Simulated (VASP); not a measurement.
The system is ZnS.

```xyz
4
Lattice="3.8110 0.0000 0.0000 -1.9055 3.3004 0.0000 0.0000 0.0000 6.2340" Properties=species:S:1:pos:R:3 pbc="T T T"
Zn    0.0000    2.2003    0.0000
Zn    1.9055    1.1001    3.1170
S     0.0000    2.2003    2.4001
S     1.9055    1.1001    5.5171
```

- Program: VASP 6.6.1
- Task: relaxation of cell and atoms
- Functional: LDA
- Potentials or basis: VASP PAW LDA potentials, release 64 (Zn, S)
- Cutoff: 500 eV
- k mesh: 5 × 5 × 3
- Occupations: gaussian, width 0.01 eV
- Spin: no spin polarisation

At the start: pressure -3.6 GPa; volume 19.60 Å³/atom.

Q: How do energy, volume and symmetry change on relaxing?

A: Over 9 steps the energy falls by 16.9 meV/atom and the volume is 18.66 Å³/atom (-4.8 %); space group P6_3mc (No. 186, to 0.1 Å) before and after.

The path:
```tsv
step	energy change (eV)	largest force (eV/Å)	pressure (GPa)	volume (Å³)
1	0.0000	0.3020	-3.65	78.41
2	-0.0556	0.1532	1.43	73.45
3	-0.0588	0.1928	0.40	74.33
4	-0.0639	0.0581	0.13	74.53
5	-0.0641	0.0175	0.09	74.58
6	-0.0667	0.0122	-0.16	74.77
7	-0.0672	0.0070	-0.33	74.91
8	-0.0675	0.0061	0.17	74.48
9	-0.0676	0.0063	-0.06	74.63
```

Final structure:
```xyz
4
Lattice="3.7438 0.0000 0.0000 -1.8719 3.2422 0.0000 0.0000 0.0000 6.1484" Properties=species:S:1:pos:R:3 pbc="T T T"
Zn    0.0000    2.1615    0.0338
Zn    1.8719    1.0807    3.1080
S     0.0000    2.1615    2.3333
S     1.8719    1.0807    5.4075
```

Cost: the LDA cell relaxation behind this (4 atoms in its input) took 86 s of wall time on one MPI rank of Intel Xeon 8481C. Launch command: `mpirun -np 1 vasp_std > vasp.out`. The host was shared, so the time is rough.
